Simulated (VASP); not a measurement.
**CuO: single point with RPBE**

The system is CuO.

```
Cu O
1.0
     0.00000    2.14441    2.14441
     2.14441    0.00000    2.14441
     2.14441    2.14441    0.00000
Cu O
1 1
Direct
  0.02950 0.02810 0.90803
  0.47050 0.47190 0.59197
```

```
Program                : VASP 6.6.1
Task                   : single point
Functional             : RPBE
Potentials or basis    : VASP PAW PBE potentials, release 64 (Cu_sv_GW, O)
Cutoff                 : 820 eV
k mesh                 : 11 × 11 × 11
Occupations            : fermi-dirac, width 0.05 eV
Spin                   : no spin polarisation
Dipole correction      : no
Further INCAR settings : ALGO = Normal; EDIFF = 1e-06; NBANDS = 20
```

* Pressure: 14.7 GPa
* Largest force: 0.766 eV/Å
* Band gap on the k mesh: zero (an odd number of electrons rules out a gap without spin polarisation)

Forces on the atoms (eV/Å):
```
Cu   0.516  0.467 -0.320
O   -0.516 -0.467  0.320
```

Stress tensor (GPa, compression positive):
```
16.01 -3.44  2.82
-3.44 15.27  2.65
 2.82  2.65 12.92
```

Levels at points of the mesh, in eV from the Fermi level:
| k point | band 11 | band 12 | band 13 | band 14 | band 15 | band 16 |
| --- | --- | --- | --- | --- | --- | --- |
| (0.00, 0.00, 0.00) | -0.52 | -0.21 | -0.18 | 1.35 | 16.77 | 17.85 |

Wall time 10 min on 1 thread of Intel(R) Xeon(R) Platinum 8375C CPU @ 2.90GHz (Ice Lake), with other jobs on the host, peak memory 0.67 GiB.

Caveat: the cell stands under pressure; the PAW data sets were made with another functional, which shifts forces and pressure a little; an odd number of electrons without spin polarisation forces a metal; a magnetic or distorted state may lie lower; semilocal functionals often make such compounds metallic where correlation or magnetic order opens a gap, which also shifts bond lengths. With open d or f shells a metallic result of RPBE can be an artefact of self-interaction; +U or a hybrid may open a gap.
